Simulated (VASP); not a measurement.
Here is a VASP 6.6.1 calculation.

File POSCAR:

```
Tl
1.0
   -1.9595672367      1.9595672367      1.9595672367
    1.9595672367     -1.9595672367      1.9595672367
    1.9595672367      1.9595672367     -1.9595672367
Tl
1
Direct
    0.0000000000      0.0000000000      0.0000000000
```

Contents of INCAR.step1:

```
SYSTEM = Tl
ALGO     = Normal         ! electronic algorithm
EDIFF    = 1E-4           ! SCF threshold, eV
ENCUT    = 520            ! plane-wave cutoff, eV
GGA      = PE             ! functional
ISMEAR   = -1             ! smearing method
LASPH    = .TRUE.         ! aspherical terms in the spheres
LCHARG   = .FALSE.        ! write CHGCAR
LREAL    = .FALSE.        ! projectors in reciprocal space
LWAVE    = .TRUE.         ! write WAVECAR
NBANDS   = 12             ! bands
NELM     = 100            ! most SCF steps
PREC     = Accurate       ! precision mode
SIGMA    = 0.1            ! smearing width, eV
```

File INCAR.step2:

```
SYSTEM = Tl
ALGO     = Normal         ! electronic algorithm
EDIFF    = 1E-7           ! SCF threshold, eV
ENCUT    = 520            ! plane-wave cutoff, eV
ISIF     = 2              ! what is computed and relaxed
ISMEAR   = -1             ! smearing method
ISTART   = 1            
LASPH    = .TRUE.         ! aspherical terms in the spheres
LCHARG   = .FALSE.        ! write CHGCAR
LMIXTAU  = .TRUE.       
LREAL    = .FALSE.        ! projectors in reciprocal space
LWAVE    = .FALSE.        ! write WAVECAR
METAGGA  = R2SCAN         ! meta-GGA
NBANDS   = 12             ! bands
NELM     = 100            ! most SCF steps
PREC     = Accurate       ! precision mode
SIGMA    = 0.1            ! smearing width, eV
```

The input KPOINTS:

```
k-points
0
G
  12 12 12
  0 0 0
```

Potentials or basis: VASP PAW PBE potentials, release 64 (Tl_d).

Run with:

```sh
$ cat potpaw_PBE.64/Tl_d/POTCAR > POTCAR
$ cp INCAR.step1 INCAR
$ mpirun -np 1 vasp_std > vasp.out
$ cp INCAR.step2 INCAR
$ mpirun -np 1 vasp_std > vasp.out
```

(1) Predict the band gap on the k mesh.

(2) What does it give for the pressure?

Results:

(1) zero (an odd number of electrons rules out a gap without spin polarisation).

(2) 0.0 GPa.

Caveat: the PAW data sets were made with another functional, which shifts forces and pressure a little; spin-orbit coupling is left out, which moves the levels of the heavy elements.

The r2SCAN single point behind this took 2.9 min on one MPI rank of Intel Xeon 8259CL. The host was shared with other jobs, which can slow a run.
